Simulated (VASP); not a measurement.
Wanted: the native input for a VASP 6.6.1 run.

| Quantity | Value |
| --- | --- |
| Task | relaxation of the atoms |
| Functional | PBE |
| Potentials or basis | VASP PAW PBE potentials, release 64 (Mg) |
| Cutoff | 520 eV |
| k mesh | 6 × 6 × 1 |
| Occupations | gaussian, width 0.1 eV |
| Spin | no spin polarisation |
| Dipole correction | yes |
| Atoms held fixed (from 0) | [0, 1, 2, 3, 4, 5, 6, 7, 8, 9, 10, 11, 12, 13, 14, 15] |
| Further INCAR settings | LREAL = Auto; ALGO = Normal; EDIFF = 1e-07; IBRION = 2; EDIFFG = -0.025; NSW = 36 |
| Atoms held along some axes (from 0) | atom 16 along a and b |

The structure of Mg lies in POSCAR:

```
Mg
1.0
    6.4201385733      0.0000000000      0.0000000000
   -3.2100692866      5.5600031003      0.0000000000
    0.0000000000      0.0000000000     23.2147784448
Mg
17
Selective dynamics
Direct
    0.3333333333      0.1666666667      0.1723040351  F F F
    0.3333333333      0.6666666667      0.1723040351  F F F
    0.8333333333      0.1666666667      0.1723040351  F F F
    0.8333333333      0.6666666667      0.1723040351  F F F
    0.1666666667      0.3333333333      0.2829644269  F F F
    0.1666666667      0.8333333333      0.2829644269  F F F
    0.6666666667      0.3333333333      0.2829644269  F F F
    0.6666666667      0.8333333333      0.2829644269  F F F
    0.3333333333      0.1666666667      0.3920793236  F F F
    0.3333333333      0.6666666667      0.3920793236  F F F
    0.8333333333      0.1666666667      0.3920793236  F F F
    0.8333333333      0.6666666667      0.3920793236  F F F
    0.1666666667      0.3333333333      0.5046258991  F F F
    0.1666666667      0.8333333333      0.5046258991  F F F
    0.6666666667      0.3333333333      0.5046258991  F F F
    0.6666666667      0.8333333333      0.5046258991  F F F
    0.3333333333      0.6666666667      0.5999818086  F F T
```

The input as run:

INCAR

```
PREC = Accurate
ENCUT = 520
EDIFF = 1E-7
ISMEAR = 0
SIGMA = 0.1
LREAL = Auto
LASPH = T
NELM = 100
ALGO = Normal
ISIF = 2
LWAVE = F
LCHARG = F
LDIPOL = T
IDIPOL = 3
DIPOL = 0.5 0.5 0.353
GGA = PE
IBRION = 2
NSW = 36
EDIFFG = -0.025
```

KPOINTS

```
regular mesh
0
Gamma
  6 6 1
```

Potentials or basis: VASP PAW PBE potentials, release 64 (Mg).

Command:

```console
$ cat potpaw_PBE.64/Mg/POTCAR > POTCAR
$ mpirun -np 1 vasp_std > vasp.out
```

Results of the run:

The energy gained by relaxing is 2.9 meV/atom and the ionic steps are 4. The band gap on the k mesh is zero (bands 17 and 18 overlap by 0.61 eV).

Run time: 28 min on 1 thread of AMD EPYC (Zen 3) (shared host), peak memory 0.88 GiB.
